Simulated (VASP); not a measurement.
Input of a VASP 6.6.1 run:

File INCAR:

```
SYSTEM = BeGa15HN16
PREC = Accurate
ENCUT = 520
EDIFF = 1E-6
ISMEAR = 0
SIGMA = 0.01
LREAL = Auto
LASPH = .True.
NELM = 200
ALGO = Normal
ISIF = 2
LWAVE = .False.
LCHARG = .False.
ISPIN = 2
MAGMOM = 0.01 0 0.01 0.01 0.01 0.01 0.01 0.01 0.01 0.01 0 0.01 0.01 0 0.01 0.01 0.04 0.04 0.03 0.03 0.04 0.03 0.03 0.03 0.04 0.03 0.03 0.03 0.04 0.04 0.03 0 0
LORBIT = 11
NUPDOWN = 1.0
GGA = PE
NELECT = 279.0
NBANDS = 165
GGA_COMPAT = .False.
```

File KPOINTS:

```
Automatic mesh
0
Gamma
  1 1 1
  0.25 0.25 0.25
```

File POSCAR:

```
BeGa15HN16
1.0
    6.4372426888      0.0000000007      0.0000000000
   -3.2186213488      5.5748157007      0.0000000000
    0.0000000000      0.0000000000     10.4870679900
Ga N Be H
15 16 1 1
Direct
    0.3398116631      0.1690939880      0.2405989964
    0.1621943502      0.3462029182      0.5054694906
    0.3473851833      0.1725571610      0.7438334263
    0.1691126973      0.3354409482      0.9986803310
    0.3357625178      0.6687131797      0.2495236320
    0.1565209883      0.8140785096      0.5047315053
    0.3408513497      0.6705371356      0.7528154520
    0.1679912483      0.8357352923      0.9979509592
    0.8343698278      0.1727421036      0.2556533094
    0.8366009990      0.1708652740      0.7479948914
    0.6703343884      0.3364368894      0.9976005306
    0.8318945844      0.6615534131      0.2550742298
    0.6687809736      0.8368302136      0.5019368735
    0.8350672825      0.6645480601      0.7474724759
    0.6727977767      0.8378303239      1.0021938972
    0.2606480596      0.1286485868      0.4269478831
    0.1670735416      0.3359423671      0.1885955060
    0.3388770987      0.1696624591      0.9347793448
    0.1739354384      0.3382489618      0.6909654112
    0.3372351333      0.6707428057      0.4394334042
    0.1647579396      0.8318037924      0.1874608269
    0.3393239960      0.6703589007      0.9404132620
    0.1714825378      0.8349722453      0.6896437507
    0.8215544161      0.1816076492      0.4460989797
    0.6698046769      0.3355243466      0.1862039931
    0.8367347476      0.1692516861      0.9372938513
    0.6769894565      0.3391248306      0.6742304658
    0.8139144885      0.6392205948      0.4443186352
    0.6718399352      0.8380831863      0.1929268145
    0.8357569630      0.6680283698      0.9363014036
    0.6719467742      0.8369955911      0.6900082114
    0.7314648262      0.3672978767      0.5132796962
    0.0858070544      0.0433521542      0.3922269043
```

Potentials or basis: VASP PAW PBE potentials, release 64 (Ga_d, N, Be, H).

The run is started by

```sh
$ cat potpaw_PBE.64/Ga_d/POTCAR potpaw_PBE.64/N/POTCAR potpaw_PBE.64/Be/POTCAR potpaw_PBE.64/H/POTCAR > POTCAR
$ mpirun -np 1 vasp_std > vasp.out
```

Task: Estimate the largest force.

Result: 0.225 eV/Å.

Forces on the atoms (eV/Å):
```
Ga  -0.062  0.040 -0.007
Ga   0.002  0.012 -0.020
Ga  -0.071  0.034 -0.002
Ga   0.088 -0.014  0.002
Ga  -0.038  0.051 -0.001
Ga   0.056 -0.096  0.000
Ga  -0.050  0.048 -0.004
Ga   0.096 -0.021  0.008
Ga  -0.068  0.009  0.050
Ga  -0.060  0.029 -0.030
Ga   0.046 -0.051  0.028
Ga  -0.074  0.060 -0.013
Ga   0.027  0.038 -0.005
Ga  -0.077  0.069 -0.009
Ga   0.035 -0.041  0.011
N   -0.006  0.202  0.002
N    0.055 -0.055 -0.067
N   -0.064  0.017  0.037
N    0.035 -0.037 -0.032
N   -0.052 -0.109 -0.087
N    0.061 -0.014  0.019
N   -0.072  0.013 -0.016
N    0.090  0.004  0.108
N   -0.093  0.001 -0.114
N    0.061 -0.013  0.044
N   -0.046  0.030 -0.059
N    0.032 -0.069  0.089
N    0.208  0.014  0.084
N    0.068 -0.063 -0.051
N   -0.045  0.040  0.034
N    0.019 -0.044 -0.012
Be  -0.010 -0.062  0.045
H   -0.091 -0.021 -0.034
```

Caveat: the k points lie up to 0.56 Å⁻¹ apart; the cell carries a net charge on a neutralising background, which shifts energy and pressure; the total moment is fixed, so each spin has its own Fermi level and the state may be an excited one.

The PBE single point behind this (33 atoms in its input) needed 21 min of wall time on one MPI rank of Intel Xeon Platinum 8488C (Sapphire Rapids). The host was shared with other jobs, which can slow a run.
